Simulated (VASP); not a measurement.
**YTe: single point with LDA**

YTe:

```
Y Te
1.0
     0.00000    3.04000    3.04000
     3.04000    0.00000    3.04000
     3.04000    3.04000    0.00000
Y Te
1 1
Direct
  0.47000 0.47000 0.53000
  0.03000 0.03000 0.97000
```

This cell differs from its parent crystal: shortest bond scaled by 0.88.

```json
{"Program": "VASP 6.6.1", "Task": "single point", "Functional": "LDA", "Potentials or basis": "VASP PAW LDA potentials, release 64 (Y_sv, Te)", "Cutoff": "500 eV", "k mesh": "9 × 9 × 9", "Occupations": "fermi-dirac, width 0.05 eV", "Spin": "no spin polarisation"}
```

The pressure is 2.4 GPa. The largest force is 2.840 eV/Å and the band gap on the k mesh is zero (an odd number of electrons rules out a gap without spin polarisation).

Forces on the atoms (eV/Å):
```
Y    0.000  0.000  2.840
Te   0.000  0.000 -2.840
```

Stress tensor (GPa, compression positive):
```
-2.43  0.00  0.00
 0.00 -2.43  0.00
 0.00  0.00 11.96
```

Levels at points of the mesh, in eV from the Fermi level:
| k point | band 6 | band 7 | band 8 | band 9 | band 10 | band 11 | band 12 | band 13 |
| --- | --- | --- | --- | --- | --- | --- | --- | --- |
| (0.00, 0.00, 0.00) | -2.60 | -2.57 | -2.57 | -0.13 | 0.38 | 0.38 | 0.48 | 1.25 |

Run time: 34 s on 1 thread of Intel Xeon 8481C (shared host), peak memory 0.21 GiB.

Caveat: the cell differs from its parent crystal (shortest bond scaled by 0.88); the stress differs along the axes, from -2 to 12 GPa; spin-orbit coupling is left out, which moves the levels of the heavy elements; an odd number of electrons without spin polarisation forces a metal; a magnetic or distorted state may lie lower.
